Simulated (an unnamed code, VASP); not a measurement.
**One calculation of AlGaAs2, two programs**

```
Al Ga As
1.0
     4.05840    0.00000    0.00000
     0.00000    4.05840    0.00000
     0.00000    0.00000    5.73349
Al Ga As
1 1 2
Direct
  0.50000 0.50000 0.50000
  0.00000 0.00000 0.00000
  0.50000 0.00000 0.25171
  0.00000 0.50000 0.74829
```

Alike in both runs: task single point; functional PBE; k mesh 8 × 8 × 6; occupations gaussian, width 0.02 eV; no spin polarisation.

```csv
,VASP,unnamed code
version,VASP 6.6.1,unnamed code
potentials or method,"VASP PAW PBE potentials, release 64 (Al, Ga_d, As), cutoff 500 eV","scalar-relativistic, plane waves, PAW"
valence electrons in the cell,26,46
```

```csv
,VASP,unnamed code,unnamed code less VASP
gap on the k mesh at the Fermi level (eV),0.86,0.86,-0.002
least direct gap on the mesh (eV),0.86,0.86,-0.002
```

With one functional, cell and mesh, what is left measures potentials, basis and numerics. VASP's potentials hold 26 valence electrons a cell and the unnamed code's 46, so a difference there can come from the potentials and not from the codes.

How long it took:

- unnamed code: 14 s of wall time on 1 thread of an Intel Xeon Platinum 8259CL (Skylake/Cascade Lake), started by `dft run input.yaml --threads 1 --pin off --max-ram 3072MiB --backend cpu --events-out ev --progress --plain --runs-dir out`.

Each time is that of a single run on a shared host, so it is rough. A time includes anything else that the run computed. The unnamed code was a development build.
